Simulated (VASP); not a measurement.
Set up this calculation in VASP 6.6.1, as the native input.

- Task: single point
- Functional: LDA
- Potentials or basis: VASP PAW LDA potentials, release 64 (As_d)
- Cutoff: 520 eV
- k mesh: 9 × 9 × 1
- Occupations: gaussian, width 0.02 eV
- Spin: no spin polarisation
- Dipole correction: yes
- Second run: valence_matched
- Further INCAR settings: ALGO = Normal; EDIFF = 1e-06; NBANDS = 22; NELMDL = -8

The structure of As lies in POSCAR:

```
As
1.0
    3.4630000000      0.0000000000      0.0000000000
   -1.7315000000      2.9990459733      0.0000000000
    0.0000000000      0.0000000000     28.0000000000
As
2
Direct
    0.3333333333      0.6666666667      0.5317142857
    0.6666666667      0.3333333333      0.4682857143
```

One way to write it, as run:

INCAR

```
ALGO     = Normal         # electronic algorithm
DIPOL    = 0.5 0.5 0.500
EDIFF    = 1E-6           # SCF threshold, eV
ENCUT    = 520            # plane-wave cutoff, eV
GGA      = CA             # functional
GGA_COMPAT= F            
IDIPOL   = 3            
ISIF     = 2              # what is computed and relaxed
ISMEAR   = 0              # smearing method
LASPH    = T              # aspherical terms in the spheres
LCHARG   = F              # write CHGCAR
LDIPOL   = T            
LREAL    = F              # projectors in reciprocal space
LWAVE    = F              # write WAVECAR
NBANDS   = 22             # bands
NELM     = 120            # most SCF steps
NELMDL   = -8           
PREC     = Accurate       # precision mode
SIGMA    = 0.02           # smearing width, eV
```

KPOINTS

```
k-points
0
Gamma
  9 9 1
```

Potentials or basis: VASP PAW LDA potentials, release 64 (As_d).

Command:

```sh
$ cat potpaw_LDA.64/As_d/POTCAR > POTCAR
$ mpirun -np 1 vasp_std > vasp.out
```

It gave:

```yaml
Largest_force: 2.892 eV/Å
Band_gap_on_the_k_mesh: zero (band 15 reaches -2.53 eV, above the bottom of band 16 at -3.35 eV)
```

Run time: 2 min on 1 thread of Intel(R) Xeon(R) 6975P-C (Granite Rapids), on a shared host, peak memory 0.32 GiB.
